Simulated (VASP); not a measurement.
Wanted: the native input for a VASP 6.6.1 run.

- Task: single point
- Functional: PBEsol
- Potentials or basis: VASP PAW PBE potentials, release 64 (Y_sv, N)
- Cutoff: 600 eV
- k mesh: 9 × 9 × 9
- Occupations: fermi-dirac, width 0.05 eV
- Spin: no spin polarisation
- Dipole correction: no
- Further INCAR settings: ALGO = Normal; EDIFF = 1e-06; NBANDS = 15

The structure of YN lies in POSCAR:

```
YN
1.0
    0.0000000000      2.4385000000      2.4385000000
    2.4385000000      0.0000000000      2.4385000000
    2.4385000000      2.4385000000      0.0000000000
Y N
1 1
Direct
    0.0000000000      0.0000000000      0.0000000000
    0.5000000000      0.5000000000      0.5000000000
```

The input as run:

INCAR

```
ALGO = Normal
EDIFF = 1E-6
ENCUT = 600
GGA = PS
GGA_COMPAT = F
ISIF = 2
ISMEAR = -1
LASPH = T
LCHARG = T
LELF = T
LREAL = F
LVHAR = T
LWAVE = F
NBANDS = 15
NELM = 120
PREC = Accurate
SIGMA = 0.05
```

KPOINTS

```
k-points
0
Gamma
  9 9 9
```

Potentials or basis: VASP PAW PBE potentials, release 64 (Y_sv, N).

The run is started by

```console
$ cat potpaw_PBE.64/Y_sv/POTCAR potpaw_PBE.64/N/POTCAR > POTCAR
$ mpirun -np 1 vasp_std > vasp.out
```

It gave:

| Quantity | Value |
| --- | --- |
| Pressure | -2.3 GPa |
| Band gap on the k mesh | 0.16 eV (least direct gap 0.56 eV) |

Caveat: the PAW data sets were made with another functional, which shifts forces and pressure a little; an odd mesh through Γ misses points on the zone boundary, where band edges can lie.

It took 26 s on 1 thread of Intel(R) Xeon(R) Platinum 8259CL CPU @ 2.50GHz (Skylake/Cascade Lake) (shared host), peak memory 0.18 GiB.
